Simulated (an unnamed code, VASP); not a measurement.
# One calculation of Mo, two programs

Contents of INCAR:

```
SYSTEM = Mo
  PREC = Accurate
  ENCUT = 600
  EDIFF = 1E-6
  ISMEAR = -1
  SIGMA = 0.05
  LREAL = .FALSE.
  LASPH = .TRUE.
  NELM = 60
  ALGO = Normal
  ISIF = 3
  LWAVE = .FALSE.
  LCHARG = .FALSE.
  GGA = PE
  IBRION = 2
  NSW = 60
  EDIFFG = -0.005
```

File KPOINTS:

```
regular mesh
0
G
  18 18 18
  0 0 0
```

The input POSCAR:

```
Mo
1.0
   -2.4558840311      2.4558840311      1.3507362171
    2.4558840311     -2.4558840311      1.3507362171
    2.4558840311      2.4558840311     -1.3507362171
Mo
2
Direct
   -0.3750000000     -0.1250000000     -0.2500000000
    0.3750000000      0.1250000000      0.2500000000
```

Input for the unnamed code:

```yaml
crystal:
  lattice:
    - [-2.4558840311, 2.4558840311, 1.3507362171]
    - [2.4558840311, -2.4558840311, 1.3507362171]
    - [2.4558840311, 2.4558840311, -1.3507362171]
  atoms:
    - { symbol: Mo, position: [-0.375, -0.125, -0.25] }
    - { symbol: Mo, position: [0.375, 0.125, 0.25] }
kpoints:
  mp_grid: { grid: [18, 18, 18] }
scf:
  occupations: { method: fermi_dirac, width: 0.05 }
hamiltonian:
  xc: pbe
  pseudopotentials: { kind: paw }
output:
  forces: true
  stress: true
  write_density: true
  write_potential: true
  elf: true
  volumetric_format: npy
relax:
  f_tol: 0.005
  max_steps: 40
  cell: {}
```

Alike in both runs: task relaxation of cell and atoms; functional PBE; k mesh 18 × 18 × 18; occupations fermi-dirac, width 0.05 eV; no spin polarisation.

```csv
,VASP,unnamed code
version,VASP 6.6.1,unnamed code
potentials or method,"VASP PAW PBE potentials, release 64 (Mo_sv)","PAW with the unnamed code's default frozen-core files, scalar-relativistic"
plane-wave cutoff (eV),600,420
valence electrons in the cell,28,28
```

|  | VASP | unnamed code | unnamed code less VASP |
| --- | --- | --- | --- |
| relaxed volume (Å³/atom) | 16.92 | 16.89 | -0.035 |
| relaxed length of the cell vector where the two differ most in proportion (Å) | 3.817 | 3.815 | -0.0024 |

How long it took:

|  | unnamed code | VASP |
| --- | --- | --- |
| wall time | 53 s | not given |
| run on | 1 thread | 1 core |
| processor | Intel Xeon Platinum 8488C (Sapphire Rapids) | AMD EPYC 9R45 (Zen 5) |
| launch command | `dft run input.yaml --threads 1 --pin off --max-ram 2048MiB --backend cpu --events-out ev --progress --plain --runs-dir out` | `mpirun -np 1 vasp_std > vasp.out` |

Each run was timed once on a host shared with other jobs, which can slow it. The unnamed code's time covers its whole relaxation, of 6 steps. The unnamed code was a development build.
